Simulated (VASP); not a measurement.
Write the native input for VASP 6.6.1 that does the following.

```
Task                   : single point
Functional             : LDA
Potentials or basis    : VASP PAW LDA potentials, release 64 (Au)
Cutoff                 : 500 eV
k mesh                 : 18 × 18 × 10
Occupations            : gaussian, width 0.15 eV
Spin                   : no spin polarisation
Dipole correction      : no
Further INCAR settings : ALGO = Normal; EDIFF = 1e-06; NBANDS = 18
```

The structure of Au lies in POSCAR:

```
Au
1.0
    2.8564984343      0.0000000000      0.0000000000
   -1.4282492171      2.4738002100      0.0000000000
    0.0000000000      0.0000000000      4.7336000000
Au
2
Direct
    0.3333333333      0.6666666667      0.7500000000
    0.6666666667      0.3333333333      0.2500000000
```

This isn't the form of Au at room conditions, which is fcc.

This cell differs from its parent crystal: strain -0.015 along x and y, -0.030 along z.

The input as run:

INCAR

```
  ALGO = Normal
  EDIFF = 1E-6
  ENCUT = 500
  GGA = CA
  GGA_COMPAT = F
  ISIF = 2
  ISMEAR = 0
  LASPH = T
  LCHARG = F
  LREAL = F
  LWAVE = F
  NBANDS = 18
  NELM = 120
  PREC = Accurate
  SIGMA = 0.15
```

KPOINTS

```
k-points
0
Gamma
  18 18 10
```

Potentials or basis: VASP PAW LDA potentials, release 64 (Au).

Run with:

```console
$ cat potpaw_LDA.64/Au/POTCAR > POTCAR
$ mpirun -np 1 vasp_std > vasp.out
```

Results of the run:

```
Pressure               : -1.1 GPa
Band gap on the k mesh : zero (bands 11 and 12 overlap by 7.05 eV)
```

Caveat: the cell differs from its parent crystal (strain -0.015 along x and y, -0.030 along z); spin-orbit coupling is left out, which moves the levels of the heavy elements.

Wall time 52 s on 1 thread of Intel(R) Xeon(R) Processor (Emerald Rapids) (shared host), peak memory 0.22 GiB.
